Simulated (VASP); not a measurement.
# C (P6_3mc) in VASP: a series of runs

The runs below take C through single point, with LDA.

All numbers are computed with VASP 6.6.1; they aren't measurements. Logs are shortened: lines on timing, memory, paths and dates and some standing lists are left out, and cuts for length are marked.

## (1) The cell of the first run

Symmetry: P6_3mc, No. 186, hexagonal system. Conventional cell: a = 2.470 Å, b = 2.470 Å, c = 6.790 Å, α = 90.00°, β = 90.00°, γ = 120.00°. Within 1.9 Å of C (site symmetry 3m) lie 3 C at 1.43 Å. C (site symmetry 3m) has 3 C at 1.43 Å within 1.9 Å.

## (2) Single point, LDA

Input file INCAR:

```
PREC     = Accurate       # precision mode
ENCUT    = 600            # plane-wave cutoff, eV
EDIFF    = 1E-6           # SCF threshold, eV
ISMEAR   = -1             # smearing method
SIGMA    = 0.1            # smearing width, eV
LREAL    = False          # projectors in reciprocal space
LASPH    = True           # aspherical terms in the spheres
NELM     = 120            # most SCF steps
ALGO     = Normal         # electronic algorithm
ISIF     = 2              # what is computed and relaxed
LWAVE    = False          # write WAVECAR
LCHARG   = False          # write CHGCAR
GGA      = CA             # functional
NBANDS   = 16             # bands
GGA_COMPAT= False
```

Input file KPOINTS:

```
regular mesh
0
Gamma
  12 12 4
```

Input file POSCAR:

```
C
1.0
    2.4700000000      0.0000000000      0.0000000000
   -1.2350000000      2.1390827500      0.0000000000
    0.0000000000      0.0000000000      6.7900000000
C
4
Direct
    0.0000000000      0.0000000000      0.0000000000
    0.0000000000      0.0000000000      0.5000000000
    0.3333333333      0.6666666667      0.0050000000
    0.6666666667      0.3333333333      0.5050000000
```

Potentials or basis: VASP PAW LDA potentials, release 64 (C).

Run with:

```bash
$ cat potpaw_LDA.64/C/POTCAR > POTCAR
$ mpirun -np 1 vasp_std > vasp.out
```

OUTCAR:

```text
PREC = Accurate
   ENCUT = 600
   EDIFF = 1E-6
   ISMEAR = -1
   LREAL = False
   LASPH = True
   NELM = 120
   ISIF = 2
   GGA = CA

 ion  position               nearest neighbor table
   1  0.000  0.000  0.000-   3 1.43   3 1.43   3 1.43
   2  0.000  0.000  0.500-   4 1.43   4 1.43   4 1.43
   3  0.333  0.667  0.005-   1 1.43   1 1.43   1 1.43
   4  0.667  0.333  0.505-   2 1.43   2 1.43   2 1.43

  LATTYP: Found a hexagonal cell.
 ALAT       =     2.4700000000
 C/A-ratio  =     2.7489878543

  Lattice vectors:

 A1 = (   2.4700000000,   0.0000000000,   0.0000000000)
 A2 = (  -1.2350000000,   2.1390827500,   0.0000000000)
 A3 = (   0.0000000000,   0.0000000000,   6.7900000000)

Analysis of symmetry for initial positions (statically):
=====================================================================
 Subroutine PRICEL returns:
 Original cell was already a primitive cell.

 Routine SETGRP: Setting up the symmetry group for a
 hexagonal supercell.

 Subroutine GETGRP returns: Found 12 space group operations
 (whereof  6 operations were pure point group operations)
 out of a pool of 24 trial point group operations.

The static configuration has the point symmetry C_3v.
 The point group associated with its full space group is C_6v.

Analysis of symmetry for dynamics (positions and initial velocities):
=====================================================================
 Subroutine PRICEL returns:
 Original cell was already a primitive cell.

 Routine SETGRP: Setting up the symmetry group for a
 hexagonal supercell.

 Subroutine GETGRP returns: Found 12 space group operations
 (whereof  6 operations were pure point group operations)
 out of a pool of 24 trial point group operations.

The dynamic configuration has the point symmetry C_3v.
 The point group associated with its full space group is C_6v.

 Subroutine INISYM returns: Found 12 space group operations
 (whereof  6 operations are pure point group operations),
 and found     1 'primitive' translations

----------------------------------------------------------------------------------------

                                     Primitive cell

  volume of cell :      35.8752

  direct lattice vectors                    reciprocal lattice vectors
     2.470000000  0.000000000  0.000000000     0.404858300  0.233745048  0.000000000
    -1.235000000  2.139082750  0.000000000     0.000000000  0.467490096  0.000000000
     0.000000000  0.000000000  6.790000000     0.000000000  0.000000000  0.147275405

  length of vectors
     2.470000000  2.470000002  6.790000000     0.467490096  0.467490096  0.147275405

  position of ions in fractional coordinates (direct lattice)
     0.000000000  0.000000000  0.000000000
     0.000000000  0.000000000  0.500000000
     0.333333333  0.666666667  0.005000000
     0.666666667  0.333333333  0.505000000

  ion indices of the primitive-cell ions
   primitive index   ion index
                 1           1
                 2           2
                 3           3
                 4           4

----------------------------------------------------------------------------------------

 KPOINTS: regular mesh

Automatic generation of k-mesh.
 Grid dimensions read from file:
 generate k-points for:   12   12    4

 Generating k-lattice:

  Cartesian coordinates                     Fractional coordinates (reciprocal lattice)
     0.033738192  0.019478754  0.000000000     0.083333333 -0.000000000  0.000000000
     0.000000000  0.038957508  0.000000000     0.000000000  0.083333333  0.000000000
     0.000000000  0.000000000  0.036818851     0.000000000  0.000000000  0.250000000

  Length of vectors
     0.038957508  0.038957508  0.036818851

  Shift w.r.t. Gamma in fractional coordinates (k-lattice)
     0.000000000  0.000000000  0.000000000

 Subroutine IBZKPT returns following result:
 ===========================================

 Found     57 irreducible k-points:

 Following reciprocal coordinates:
            Coordinates               Weight
  0.000000  0.000000  0.000000      1.000000
  0.083333 -0.000000  0.000000      6.000000
  0.166667 -0.000000  0.000000      6.000000
  0.250000 -0.000000  0.000000      6.000000
  0.333333  0.000000  0.000000      6.000000
  0.416667 -0.000000  0.000000      6.000000
[... 16 lines left out ...]
  0.250000 -0.000000  0.250000     12.000000
  0.333333  0.000000  0.250000     12.000000
 [... further k-points ...]
   k-points           NKPTS =     57   k-points in BZ     NKDIM =     57   number of bands    NBANDS=     16
   number of dos      NEDOS =    301   number of ions     NIONS =      4
   total plane-waves  NPLWV =  21600
   dimension x,y,z NGX =    20 NGY =   20 NGZ =   54
   dimension x,y,z NGXF=    40 NGYF=   40 NGZF=  108
   ions per type =               4
   NGX,Y,Z   is equivalent  to a cutoff of  13.46, 13.46, 13.22 a.u.
   NGXF,Y,Z  is equivalent  to a cutoff of  26.92, 26.92, 26.44 a.u.
 SYSTEM =  unknown system
   PREC   = accura    normal or accurate (medium, high low for compatibility)
   ISTART =      0    job   : 0-new  1-cont  2-samecut
   ICHARG =      2    charge: 1-file 2-atom 10-const
   ISPIN  =      1    spin polarized calculation?
   LNONCOLLINEAR =      F non collinear calculations
   LSORBIT =      F    spin-orbit coupling
   LASPH  =      T    aspherical Exc in radial PAW
   ENCUT  =  600.0 eV  44.10 Ry    6.64 a.u.   4.93  4.93 13.56*2*pi/ulx,y,z
   NELM   =    120;   NELMIN=  2; NELMDL= -5     # of ELM steps
   EDIFF  = 0.1E-05   stopping-criterion for ELM
   LREAL  =      F    real-space projection
   EDIFFG = 0.1E-04   stopping-criterion for IOM
   NSW    =      0    number of steps for IOM
   IBRION =     -1    ionic relax: 0-MD 1-quasi-New 2-CG
   NFREE  =      0    steps in history (QN), initial steepest desc. (CG)
   ISIF   =      2    stress and relaxation
   ISYM   =      2    0-nonsym 1-usesym 2-fastsym
   POTIM  = 0.5000    time-step for ionic-motion
   TEBEG  =    0.0;   TEEND  =   0.0 temperature during run
   PSTRESS=    0.0 pullay stress
   NELECT =      16.0000    total number of electrons
   NUPDOWN=      -1.0000    fix difference up-down
   EMIN   =  10.00;   EMAX   =-10.00  energy-range for DOS
   EFERMI =   0.00;   METHOD = LEGACY
   ISMEAR =    -1;   SIGMA  =   0.10  broadening in eV -4-tet -1-fermi 0-gaus
   EFERMI_NEDOS =   21; number of points for ismear=-14 and -15
   IALGO  =     38    algorithm
   IMIX   =      4    mixing-type and parameters
     AMIX     =   0.40;   BMIX     =  1.00
     AMIX_MAG =   1.60;   BMIX_MAG =  1.00
  volume/ion in A,a.u.               =       8.97        60.52
  Fermi-wavevector in a.u.,A,eV,Ry     =   1.250787  2.363645 21.285884  1.564468
  Thomas-Fermi vector in A             =   2.384765
   LORBIT       =      0    0 simple, 1 ext, 2 COOP (PROOUT), +10 PAW based schemes
   GGA     = CA    functional components
   LHFCALC =     F    Hartree Fock is set to
   AEXX    =    0.0000 exact exchange contribution
   IVDW    =     0    specifies the selected vdW correction
   LEPSILON=     F    determine dielectric tensor
   LRPA    =     F    only Hartree local field effects (RPA)
 non-spin polarized calculation
  energy-cutoff  :      600.00
  volume of cell :       35.88
 maximum number of plane-waves:      1222
 NGX is ok and might be reduce to    20

 number of electron      16.0000001 magnetization

 Free energy of the ion-electron system (eV)
  ---------------------------------------------------
  ext. energy  EPLUGINS =         0.00000000
  ---------------------------------------------------
  free energy    TOTEN  =       -40.41341530 eV

  energy without entropy =      -40.40842357  energy(sigma->0) =      -40.41091944

 E-fermi :   4.3953     XC(G=0): -10.6659

 val. band max:        4.3918994770   @ k =   0.3333   0.3333   0.5000
 cond. band min:       4.3956322001   @ k =   0.3333   0.3333   0.2500
 fundamental gap:      0.0037327231
 Fermi energy:         4.3953299646

 k-point     1 :       0.0000    0.0000    0.0000
  band No.  band energies     occupation
      1     -14.9635      2.00000
      2     -14.6692      2.00000
      3      -4.0907      2.00000
      4      -2.1403      2.00000
      5       1.4058      2.00000
      6       1.4058      2.00000
[... 8 lines left out ...]
     15      15.5451      0.00000
     16      15.8153      0.00000

 k-point     2 :       0.0833   -0.0000    0.0000
  band No.  band energies     occupation
      1     -14.7993      2.00000
      2     -14.5081      2.00000
      3      -3.8900      2.00000
      4      -1.9529      2.00000
      5       0.7651      2.00000
      6       0.7961      2.00000
[... 8 lines left out ...]
     15      14.9910      0.00000
     16      15.2871      0.00000

 k-point     3 :       0.1667   -0.0000    0.0000
  band No.  band energies     occupation
      1     -14.3087      2.00000
      2     -14.0265      2.00000
      3      -3.2921      2.00000
      4      -1.3994      2.00000
      5      -0.8491      2.00000
      6      -0.7905      2.00000
[... 8 lines left out ...]
     15      15.1481      0.00000
     16      15.1942      0.00000

 k-point     4 :       0.2500   -0.0000    0.0000
  band No.  band energies     occupation
      1     -13.4973      2.00000
      2     -13.2299      2.00000
      3      -2.9318      2.00000
      4      -2.8399      2.00000
      5      -2.3076      2.00000
      6      -0.6040      2.00000
[... 8 lines left out ...]
     15      17.6554      0.00000
     16      17.6979      0.00000
[... 324 lines left out ...]
 k-point    22 :       0.1667   -0.0000    0.2500
  band No.  band energies     occupation
      1     -14.2695      2.00000
      2     -14.0701      2.00000
      3      -3.0553      2.00000
      4      -1.7307      2.00000
      5      -0.8414      2.00000
      6      -0.7995      2.00000
[... 8 lines left out ...]
     15      15.1546      0.00000
     16      15.1872      0.00000

 k-point    23 :       0.2500   -0.0000    0.2500
  band No.  band energies     occupation
      1     -13.4600      2.00000
      2     -13.2711      2.00000
      3      -2.9183      2.00000
      4      -2.8531      2.00000
      5      -2.0801      2.00000
      6      -0.8099      2.00000
[... 8 lines left out ...]
     15      17.6612      0.00000
     16      17.6912      0.00000

 k-point    24 :       0.3333    0.0000    0.2500
  band No.  band energies     occupation
      1     -12.3423      2.00000
      2     -12.1678      2.00000
      3      -5.1023      2.00000
      4      -5.0122      2.00000
      5      -1.3269      2.00000
      6      -1.2926      2.00000
[... 8 lines left out ...]
     15      19.3357      0.00000
     16      20.4279      0.00000

 [... further k-points ...]
[... 5 lines left out ...]
  --------------------------------------------------------------------------------------
  -------------------------------------------------------------------------------------
  Total       -2.6334153     -2.6334153     -0.2515789     -0.0000000      0.0000000      0.0000000
  in kB     -117.6076633   -117.6076636    -11.2354506     -0.0000000      0.0000000      0.0000000
  external PRESSURE =     -82.1502591 kB  Pullay stress =       0.0000000 kB

 VOLUME and BASIS-vectors are now :
 -----------------------------------------------------------------------------
  energy-cutoff  :      600.00
  volume of cell :       35.88
      direct lattice vectors                 reciprocal lattice vectors
     2.470000000  0.000000000  0.000000000     0.404858300  0.233745048  0.000000000
    -1.235000000  2.139082750  0.000000000     0.000000000  0.467490096  0.000000000
     0.000000000  0.000000000  6.790000000     0.000000000  0.000000000  0.147275405

 POSITION                                       TOTAL-FORCE (eV/Angst)
 -----------------------------------------------------------------------------------
      0.00000      0.00000      0.00000        -0.000000      0.000000      0.593589
      0.00000      0.00000      3.39500         0.000000     -0.000000      0.593589
     -0.00000      1.42606      0.03395        -0.000000      0.000000     -0.593589
      1.23500      0.71303      3.42895         0.000000     -0.000000     -0.593589
 -----------------------------------------------------------------------------------
    total drift:                                0.000000      0.000000     -0.000005

  FREE ENERGIE OF THE ION-ELECTRON SYSTEM (eV)
  ---------------------------------------------------
  free  energy   TOTEN  =       -40.4134153011 eV

  energy  without entropy=      -40.4084235735  energy(sigma->0) =      -40.41091944
```

Wall time 19 s (1 thread of Intel Xeon 8481C, shared host); peak memory 0.15 GiB.

Results:

| Property | Result |
| --- | --- |
| Free energy | -40.4134 eV |
| Pressure | -8.2 GPa |
| Largest force | 0.594 eV/Å |
| Band gap on the k mesh | zero (bands 8 and 9 overlap by 0.02 eV) |

Forces in eV/Å, atoms in the order of the input:
```
C    0.000  0.000  0.594
C    0.000  0.000  0.594
C    0.000  0.000 -0.594
C    0.000  0.000 -0.594
```

Stress tensor (GPa, compression positive):
```
-11.76   0.00   0.00
  0.00 -11.76   0.00
  0.00   0.00  -1.12
```

Levels at points of the mesh, in eV from the Fermi level:
```tsv
k point	band 4	band 5	band 6	band 7	band 8	band 9	band 10	band 11	band 12	band 13
(0.00, 0.00, 0.00)	-6.54	-2.99	-2.99	-2.97	-2.97	3.80	8.25	8.25	8.30	8.30
(0.50, 0.00, 0.00)	-13.02	-6.36	-6.31	-2.73	-2.06	1.44	2.13	7.25	7.63	10.84
(0.00, 0.00, 0.50)	-7.61	-2.98	-2.98	-2.98	-2.98	6.37	6.37	8.27	8.27	8.27
(0.50, 0.00, 0.50)	-13.07	-6.34	-6.34	-2.33	-2.33	1.59	1.59	7.44	7.44	12.10
```

Caveat: the stress differs along the axes, from -12 to -1 GPa.

## (3) Single point, LDA

Input file INCAR:

```
SYSTEM = C
ALGO = Normal
EDIFF = 1E-6
ENCUT = 600
GGA_COMPAT = .False.
ISIF = 2
ISMEAR = -1
LASPH = .True.
LCHARG = .False.
LREAL = .False.
LWAVE = .False.
NBANDS = 16
NELM = 120
PREC = Accurate
SIGMA = 0.1
```

Input file KPOINTS:

```
k-points
0
Gamma
  12 12 4
  0 0 0
```

POSCAR is that of step 2.

Potentials or basis: VASP PAW LDA potentials, release 64 (C).

Run with:

```bash
$ cat potpaw_LDA.64/C/POTCAR > POTCAR
$ mpirun -np 1 vasp_std > vasp.out
```

Wall time 32 s (1 thread of Intel Xeon 8481C, shared host); peak memory 0.15 GiB.

Results (log left out):

```yaml
Free_energy: -40.4134 eV
Pressure: -8.2 GPa
Largest_force: 0.594 eV/Å
Band_gap_on_the_k_mesh: zero (bands 8 and 9 overlap by 0.02 eV)
```

Forces on the atoms (eV/Å):
```
C    0.000  0.000  0.594
C    0.000  0.000  0.594
C    0.000  0.000 -0.594
C    0.000  0.000 -0.594
```

Stress tensor (GPa, compression positive):
```
-11.76   0.00   0.00
  0.00 -11.76   0.00
  0.00   0.00  -1.12
```

Levels at points of the mesh, in eV from the Fermi level:
```csv
k point,band 5,band 6,band 7,band 8,band 9,band 10,band 11,band 12
"(0.00, 0.00, 0.00)",-2.99,-2.99,-2.97,-2.97,3.80,8.25,8.25,8.30
"(0.50, 0.00, 0.00)",-6.36,-6.31,-2.73,-2.06,1.44,2.13,7.25,7.63
"(0.00, 0.00, 0.50)",-2.98,-2.98,-2.98,-2.98,6.37,6.37,8.27,8.27
"(0.50, 0.00, 0.50)",-6.34,-6.34,-2.33,-2.33,1.59,1.59,7.44,7.44
```

Caveat: the stress differs along the axes, from -12 to -1 GPa.
